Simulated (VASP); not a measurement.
# C (Fd-3m) in VASP: further runs

Runs on C. Level: r2SCAN. Tasks: single point, relaxation of cell and atoms.

Program: VASP 6.6.1. These are calculated values, not measurements. Logs are shortened: lines on timing, memory, paths and dates and some standing lists are left out, and cuts for length are marked.

**1. The cell of the first run**

The structure is cubic, space group Fd-3m (No. 227). The conventional cell has a = 3.560 Å, b = 3.560 Å, c = 3.560 Å, α = 90.00°, β = 90.00°, γ = 90.00°. C (site symmetry -43m) has 4 C at 1.54 Å within 2.1 Å.

**2. Single point, r2SCAN**

POSCAR

```
C
1.0
    0.0000000000      1.7800531910      1.7800531910
    1.7800531910      0.0000000000      1.7800531910
    1.7800531910      1.7800531910      0.0000000000
C
2
Direct
    0.0000000000      0.0000000000      0.0000000000
    0.2500000000      0.2500000000      0.2500000000
```

INCAR.step1

```
SYSTEM = C
  PREC = Accurate
  ENCUT = 660
  ISMEAR = 0
  SIGMA = 0.01
  LREAL = .False.
  LASPH = .True.
  NELM = 120
  NBANDS = 11
  GGA = PE
  ALGO = Normal
  EDIFF = 1E-5
  LWAVE = .True.
  LCHARG = .False.
  GGA_COMPAT = .False.
```

INCAR.step2

```
SYSTEM = C
  PREC = Accurate
  ENCUT = 660
  EDIFF = 1E-6
  ISMEAR = 0
  SIGMA = 0.01
  LREAL = .False.
  LASPH = .True.
  NELM = 120
  ALGO = Normal
  ISIF = 2
  LWAVE = .False.
  LCHARG = .True.
  METAGGA = R2SCAN
  LMIXTAU = .True.
  LELF = .True.
  LVHAR = .True.
  NBANDS = 11
  ISTART = 1
  GGA_COMPAT = .False.
```

KPOINTS

```
Automatic mesh
0
Gamma
  10 10 10
  0 0 0
```

Potentials or basis: VASP PAW PBE potentials, release 64 (C).

Started as:

```bash
$ cat potpaw_PBE.64/C/POTCAR > POTCAR
$ cp INCAR.step1 INCAR
$ mpirun -np 1 vasp_std > vasp.out
$ cp INCAR.step2 INCAR
$ mpirun -np 1 vasp_std > vasp.out
```

OUTCAR:

```text
SYSTEM = C
   PREC = Accurate
   ENCUT = 660
   EDIFF = 1E-6
   ISMEAR = 0
   LREAL = .False.
   LASPH = .True.
   NELM = 120
   ISIF = 2
   METAGGA = R2SCAN
   ISTART = 1

 ion  position               nearest neighbor table
   1  0.000  0.000  0.000-   2 1.54   2 1.54   2 1.54   2 1.54
   2  0.250  0.250  0.250-   1 1.54   1 1.54   1 1.54   1 1.54

  LATTYP: Found a face centered cubic cell.
 ALAT       =     3.5601063820

  Lattice vectors:

 A1 = (   0.0000000000,   1.7800531910,   1.7800531910)
 A2 = (   1.7800531910,   0.0000000000,   1.7800531910)
 A3 = (   1.7800531910,   1.7800531910,   0.0000000000)

Analysis of symmetry for initial positions (statically):
=====================================================================
 Subroutine PRICEL returns:
 Original cell was already a primitive cell.

 Routine SETGRP: Setting up the symmetry group for a
 face centered cubic supercell.

 Subroutine GETGRP returns: Found 48 space group operations
 (whereof 24 operations were pure point group operations)
 out of a pool of 48 trial point group operations.

The static configuration has the point symmetry T_d .
 The point group associated with its full space group is O_h .

Analysis of symmetry for dynamics (positions and initial velocities):
=====================================================================
 Subroutine PRICEL returns:
 Original cell was already a primitive cell.

 Routine SETGRP: Setting up the symmetry group for a
 face centered cubic supercell.

 Subroutine GETGRP returns: Found 48 space group operations
 (whereof 24 operations were pure point group operations)
 out of a pool of 48 trial point group operations.

The dynamic configuration has the point symmetry T_d .
 The point group associated with its full space group is O_h .

 Subroutine INISYM returns: Found 48 space group operations
 (whereof 24 operations are pure point group operations),
 and found     1 'primitive' translations

----------------------------------------------------------------------------------------

                                     Primitive cell

  volume of cell :      11.2805

  direct lattice vectors                    reciprocal lattice vectors
     0.000000000  1.780053191  1.780053191    -0.280890483  0.280890483  0.280890483
     1.780053191  0.000000000  1.780053191     0.280890483 -0.280890483  0.280890483
     1.780053191  1.780053191  0.000000000     0.280890483  0.280890483 -0.280890483

  length of vectors
     2.517375364  2.517375364  2.517375364     0.486516587  0.486516587  0.486516587

  position of ions in fractional coordinates (direct lattice)
     0.000000000  0.000000000  0.000000000
     0.250000000  0.250000000  0.250000000

  ion indices of the primitive-cell ions
   primitive index   ion index
                 1           1
                 2           2

----------------------------------------------------------------------------------------

 KPOINTS: Automatic mesh

Automatic generation of k-mesh.
 Grid dimensions read from file:
 generate k-points for:   10   10   10

 Generating k-lattice:

  Cartesian coordinates                     Fractional coordinates (reciprocal lattice)
    -0.028089048  0.028089048  0.028089048     0.100000000  0.000000000  0.000000000
     0.028089048 -0.028089048  0.028089048     0.000000000  0.100000000  0.000000000
     0.028089048  0.028089048 -0.028089048     0.000000000  0.000000000  0.100000000

  Length of vectors
     0.048651659  0.048651659  0.048651659

  Shift w.r.t. Gamma in fractional coordinates (k-lattice)
     0.000000000  0.000000000  0.000000000

 Subroutine IBZKPT returns following result:
 ===========================================

 Found     47 irreducible k-points:

 Following reciprocal coordinates:
            Coordinates               Weight
  0.000000  0.000000  0.000000      1.000000
  0.100000  0.000000  0.000000      8.000000
  0.200000  0.000000  0.000000      8.000000
  0.300000  0.000000  0.000000      8.000000
  0.400000  0.000000  0.000000      8.000000
  0.500000  0.000000  0.000000      4.000000
[... 16 lines left out ...]
  0.300000  0.300000  0.000000      6.000000
  0.400000  0.300000  0.000000     24.000000
 [... further k-points ...]
   k-points           NKPTS =     47   k-points in BZ     NKDIM =     47   number of bands    NBANDS=     11
   number of dos      NEDOS =    301   number of ions     NIONS =      2
   total plane-waves  NPLWV =  13824
   dimension x,y,z NGX =    24 NGY =   24 NGZ =   24
   dimension x,y,z NGXF=    48 NGYF=   48 NGZF=   48
   ions per type =               2
   NGX,Y,Z   is equivalent  to a cutoff of  15.85, 15.85, 15.85 a.u.
   NGXF,Y,Z  is equivalent  to a cutoff of  31.70, 31.70, 31.70 a.u.
 SYSTEM =  C
   PREC   = accura    normal or accurate (medium, high low for compatibility)
   ISTART =      1    job   : 0-new  1-cont  2-samecut
   ICHARG =      0    charge: 1-file 2-atom 10-const
   ISPIN  =      1    spin polarized calculation?
   LNONCOLLINEAR =      F non collinear calculations
   LSORBIT =      F    spin-orbit coupling
   LASPH  =      T    aspherical Exc in radial PAW
   ENCUT  =  660.0 eV  48.51 Ry    6.96 a.u.   5.27  5.27  5.27*2*pi/ulx,y,z
   NELM   =    120;   NELMIN=  2; NELMDL=  0     # of ELM steps
   EDIFF  = 0.1E-05   stopping-criterion for ELM
   LREAL  =      F    real-space projection
   EDIFFG = 0.1E-04   stopping-criterion for IOM
   NSW    =      0    number of steps for IOM
   IBRION =     -1    ionic relax: 0-MD 1-quasi-New 2-CG
   NFREE  =      0    steps in history (QN), initial steepest desc. (CG)
   ISIF   =      2    stress and relaxation
   ISYM   =      2    0-nonsym 1-usesym 2-fastsym
   POTIM  = 0.5000    time-step for ionic-motion
   TEBEG  =    0.0;   TEEND  =   0.0 temperature during run
   PSTRESS=    0.0 pullay stress
   NELECT =       8.0000    total number of electrons
   NUPDOWN=      -1.0000    fix difference up-down
   EMIN   =  10.00;   EMAX   =-10.00  energy-range for DOS
   EFERMI =   0.00;   METHOD = LEGACY
   ISMEAR =     0;   SIGMA  =   0.01  broadening in eV -4-tet -1-fermi 0-gaus
   EFERMI_NEDOS =   21; number of points for ismear=-14 and -15
   IALGO  =     38    algorithm
   IMIX   =      4    mixing-type and parameters
     AMIX     =   0.40;   BMIX     =  1.00
     AMIX_MAG =   1.60;   BMIX_MAG =  1.00
  volume/ion in A,a.u.               =       5.64        38.06
  Fermi-wavevector in a.u.,A,eV,Ry     =   1.459918  2.758845 28.998928  2.131361
  Thomas-Fermi vector in A             =   2.576429
   LORBIT       =      0    0 simple, 1 ext, 2 COOP (PROOUT), +10 PAW based schemes
   METAGGA = R2SCAN    functional components
   LHFCALC =     F    Hartree Fock is set to
   AEXX    =    0.0000 exact exchange contribution
   IVDW    =     0    specifies the selected vdW correction
   LEPSILON=     F    determine dielectric tensor
   LRPA    =     F    only Hartree local field effects (RPA)
 non-spin polarized calculation
 Gauss-broadening in eV      SIGMA  =   0.01
  energy-cutoff  :      660.00
  volume of cell :       11.28
 maximum number of plane-waves:       444
 NGX is ok and might be reduce to    24

 number of electron       8.0000000 magnetization

 Free energy of the ion-electron system (eV)
  ---------------------------------------------------
  ext. energy  EPLUGINS =         0.00000000
  ---------------------------------------------------
  free energy    TOTEN  =       -19.66908669 eV

  energy without entropy =      -19.66908669  energy(sigma->0) =      -19.66908669

 E-fermi :   9.8997     XC(G=0): -14.2875

 val. band max:        9.7911260674   @ k =   0.0000   0.0000   0.0000
 cond. band min:      14.1726595753   @ k =   0.4000   0.4000   0.0000
 fundamental gap:      4.3815335080
 Fermi energy:         9.8996923482

 k-point     1 :       0.0000    0.0000    0.0000
  band No.  band energies     occupation
      1     -12.9799      2.00000
      2       9.7911      2.00000
      3       9.7911      2.00000
      4       9.7911      2.00000
      5      15.6425      0.00000
      6      15.6425      0.00000
      7      15.6425      0.00000
      8      23.7421      0.00000
      9      30.2665      0.00000
     10      37.2428      0.00000
     11      37.2428      0.00000

 k-point     2 :       0.1000    0.0000    0.0000
  band No.  band energies     occupation
      1     -12.6900      2.00000
      2       7.9866      2.00000
      3       9.3109      2.00000
      4       9.3109      2.00000
      5      16.2732      0.00000
      6      16.2732      0.00000
      7      16.6622      0.00000
      8      24.0289      0.00000
      9      30.7455      0.00000
     10      34.7700      0.00000
     11      34.7700      0.00000

 k-point     3 :       0.2000    0.0000    0.0000
  band No.  band energies     occupation
      1     -11.8254      2.00000
      2       4.5710      2.00000
      3       8.3732      2.00000
      4       8.3732      2.00000
      5      17.4838      0.00000
      6      17.4838      0.00000
      7      17.9235      0.00000
      8      24.8227      0.00000
      9      31.5608      0.00000
     10      33.2127      0.00000
     11      33.2127      0.00000
[... 267 lines left out ...]
 k-point    23 :       0.3000    0.3000    0.0000
  band No.  band energies     occupation
      1      -9.5501      2.00000
      2       3.2315      2.00000
      3       4.5902      2.00000
      4       4.5902      2.00000
      5      14.2303      0.00000
      6      18.9235      0.00000
      7      23.7212      0.00000
      8      23.7212      0.00000
      9      31.7850      0.00000
     10      34.1356      0.00000
     11      41.6762      0.00000

 k-point    24 :       0.4000    0.3000    0.0000
  band No.  band energies     occupation
      1      -8.1686      2.00000
      2       1.1363      2.00000
      3       3.4383      2.00000
      4       4.0917      2.00000
      5      14.8254      0.00000
      6      18.2400      0.00000
      7      24.7778      0.00000
      8      24.8277      0.00000
      9      32.8391      0.00000
     10      34.1678      0.00000
     11      41.9199      0.00000

 [... further k-points ...]

------------------------ aborting loop because EDIFF is reached ----------------------------------------

  FORCE on cell =-STRESS in cart. coord.  units (eV):
  Direction    XX          YY          ZZ          XY          YZ          ZX
  --------------------------------------------------------------------------------------
  -------------------------------------------------------------------------------------
  Total        0.0143426      0.0143426      0.0143426      0.0000000      0.0000000      0.0000000
  in kB        2.0370921      2.0370921      2.0370921      0.0000000      0.0000000      0.0000000
  external PRESSURE =       2.0370921 kB  Pullay stress =       0.0000000 kB

 VOLUME and BASIS-vectors are now :
 -----------------------------------------------------------------------------
  energy-cutoff  :      660.00
  volume of cell :       11.28
      direct lattice vectors                 reciprocal lattice vectors
     0.000000000  1.780053191  1.780053191    -0.280890483  0.280890483  0.280890483
     1.780053191  0.000000000  1.780053191     0.280890483 -0.280890483  0.280890483
     1.780053191  1.780053191  0.000000000     0.280890483  0.280890483 -0.280890483

 POSITION                                       TOTAL-FORCE (eV/Angst)
 -----------------------------------------------------------------------------------
      0.00000      0.00000      0.00000        -0.000000     -0.000000     -0.000000
      0.89003      0.89003      0.89003         0.000000      0.000000      0.000000
 -----------------------------------------------------------------------------------
    total drift:                               -0.000000      0.000000      0.000000

  FREE ENERGIE OF THE ION-ELECTRON SYSTEM (eV)
  ---------------------------------------------------
  free  energy   TOTEN  =       -19.6690866930 eV

  energy  without entropy=      -19.6690866930  energy(sigma->0) =      -19.66908669
```

It took 42 s on 1 thread of Intel Xeon 8481C, shared host; peak memory 0.13 GiB.

What came out:

* Free energy: -19.6691 eV
* Pressure: 0.2 GPa
* Band gap on the k mesh: 4.38 eV (least direct gap 5.85 eV)

Caveat: the PAW data sets were made with another functional, which shifts forces and pressure a little.

**3. Relaxation of cell and atoms, r2SCAN**

This run uses another cell than the first one, of 5.69 Å³/atom.

POSCAR

```
C
1.0
    0.0000000000      1.7850000000      1.7850000000
    1.7850000000      0.0000000000      1.7850000000
    1.7850000000      1.7850000000      0.0000000000
C
2
Direct
    0.0000000000      0.0000000000      0.0000000000
    0.2500000000      0.2500000000      0.2500000000
```

INCAR.step1

```
  PREC = Accurate
  ENCUT = 660
  ISMEAR = 0
  SIGMA = 0.01
  LREAL = False
  LASPH = True
  NELM = 120
  GGA = PE
  ALGO = Normal
  EDIFF = 1E-5
  LWAVE = True
  LCHARG = False
  GGA_COMPAT = False
  IBRION = 2
  ISIF = 3
  EDIFFG = -0.005
  NELMIN = 4
  NSW = 100
```

INCAR.step2

```
  PREC = Accurate
  ENCUT = 660
  EDIFF = 1E-7
  ISMEAR = 0
  SIGMA = 0.01
  LREAL = False
  LASPH = True
  NELM = 120
  ALGO = Normal
  ISIF = 3
  LWAVE = False
  LCHARG = False
  METAGGA = R2SCAN
  LMIXTAU = True
  IBRION = 2
  NSW = 80
  EDIFFG = -0.002
  ISTART = 1
  GGA_COMPAT = False
  NELMIN = 4
```

KPOINTS

```
Automatic mesh
0
Gamma
  10 10 10
```

Potentials or basis: VASP PAW PBE potentials, release 64 (C).

Started as:

```bash
$ cat potpaw_PBE.64/C/POTCAR > POTCAR
$ cp INCAR.step1 INCAR
$ mpirun -np 1 vasp_std > vasp.out
$ cp INCAR.step2 INCAR
$ mpirun -np 1 vasp_std > vasp.out
```

It took 56 s on 1 thread of Intel Xeon 8481C, shared host; peak memory 0.13 GiB.

Results (log left out):

```yaml
Free_energy: -19.6695 eV
Relaxed_volume: 5.64 Å³/atom
Relaxed_cell: a = 2.518 Å, b = 2.518 Å, c = 2.518 Å, α = 60.00°, β = 60.00°, γ = 60.00°
Space_group_after_relaxing_to_0.1_Å: Fd-3m (No. 227)
Energy_gained_by_relaxing: 0.5 meV/atom
Ionic_steps: 3
Pressure_after_relaxing: 0.0 GPa
Band_gap_on_the_k_mesh: 4.38 eV (least direct gap 5.85 eV)
```

Step by step:
```
step  energy change (eV)  largest force (eV/Å)  pressure (GPa)  volume (Å³)
   1              0.0000                0.0000           -3.51        11.37
   2              0.0007                0.0000            4.70        11.17
   3             -0.0010                0.0000            0.01        11.29
```

Final structure:
```xyz
2
Lattice="0.0000 1.7803 1.7803 1.7803 0.0000 1.7803 1.7803 1.7803 0.0000" Properties=species:S:1:pos:R:3 pbc="T T T"
C     0.0000    0.0000    0.0000
C     0.8902    0.8902    0.8902
```

Levels at points of the mesh, in eV from the valence-band top:
| k point | band 2 | band 3 | band 4 | band 5 | band 6 | band 7 |
| --- | --- | --- | --- | --- | --- | --- |
| (0.00, 0.00, 0.00) | 0.00 | 0.00 | 0.00 | 5.85 | 5.85 | 5.85 |
| (0.50, 0.00, 0.00) | -14.10 | -2.99 | -2.99 | 8.90 | 8.90 | 9.20 |
| (0.50, 0.50, 0.00) | -13.62 | -6.69 | -6.69 | 5.01 | 5.01 | 17.95 |

Caveat: the PAW data sets were made with another functional, which shifts forces and pressure a little. A k mesh can miss the band edges.
